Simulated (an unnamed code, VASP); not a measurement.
## GaN: VASP beside the unnamed code

Contents of INCAR:

```
SYSTEM = GaN
PREC = Accurate
ENCUT = 520
EDIFF = 1E-7
ISMEAR = 0
SIGMA = 0.05
LREAL = .False.
LASPH = .True.
NELM = 80
ALGO = Normal
ISIF = 2
LWAVE = .False.
LCHARG = .True.
GGA = PS
LELF = .True.
LVHAR = .True.
NBANDS = 26
```

KPOINTS

```
Automatic mesh
0
Gamma
  12 12 6
  0 0 0
```

The input POSCAR:

```
GaN
1.0
    3.2164697902      0.0003823894     -0.0067274588
   -1.6079037361      2.7616202094      0.0223425501
   -0.0109611563      0.0357062232      5.2041834122
Ga N
2 2
Direct
    0.3693855891      0.6866152587      0.9883220023
    0.6098798538      0.3563485998      0.4848354378
    0.3998543767      0.6607895760      0.4248380124
    0.6208801804      0.2962465656      0.8520045475
```

Input for the unnamed code:

```yaml
crystal:
  lattice:
    - [3.2164697902, 0.0003823894, -0.0067274588]
    - [-1.6079037361, 2.7616202094, 0.0223425501]
    - [-0.0109611563, 0.0357062232, 5.2041834122]
  atoms:
    - { symbol: Ga, position: [0.3693855891, 0.6866152587, 0.9883220023] }
    - { symbol: Ga, position: [0.6098798538, 0.3563485998, 0.4848354378] }
    - { symbol: "N", position: [0.3998543767, 0.660789576, 0.4248380124] }
    - { symbol: "N", position: [0.6208801804, 0.2962465656, 0.8520045475] }
basis:
  ecutwfc: 420
kpoints:
  mp_grid: { grid: [12, 12, 6] }
hamiltonian:
  xc: pbesol
scf:
  occupations: { method: gaussian, width: 0.05 }
output:
  forces: true
  stress: true
  eigenvalues: true
  write_density: true
  write_potential: true
  elf: true
  volumetric_format: npy
```

Change from the starting cell: all atoms moved at random (sigma 0.22 Å a component), cell strained at random (sigma 0.01).

Alike in both runs: task single point; functional PBEsol; k mesh 12 × 12 × 6; occupations gaussian, width 0.05 eV; no spin polarisation.

|  | VASP | unnamed code |
| --- | --- | --- |
| version | VASP 6.6.1 | unnamed code |
| potentials or method | VASP PAW PBE potentials, release 64 (Ga_d, N), cutoff 520 eV | scalar-relativistic, plane waves, PAW |
| valence electrons in the cell | 36 | 36 |

```tsv
	VASP	unnamed code	unnamed code less VASP
gap on the k mesh at the Fermi level (eV)	1.35	1.35	-0.001
least direct gap on the mesh (eV)	1.35	1.35	-0.001
pressure (GPa)	28.1	28.6	+0.54
traceless stress, the component that is largest in VASP (GPa)	-45.67	-46.41	-0.741
rms of the force components (eV/Å)	8.408	8.516	+0.1076
```

VASP's potentials were made for PBE, not for PBEsol. Atom by atom the forces differ by 0.110 eV/Å (rms over components). Both programs put the cell under a high pressure, so it lies far from rest at this level.

Time and hardware:

- unnamed code: 49 s of wall time on 2 threads of an Intel Xeon at 2.7 GHz, started by `dft run input.yaml --threads 2 --pin off --max-ram 5120MiB --backend cpu --events-out ev --progress --plain --runs-dir out`.

Each run was timed once on a host shared with other jobs, which can slow it. A time includes anything else that the run computed. The unnamed code was a development build. These times show the scale of the cost.
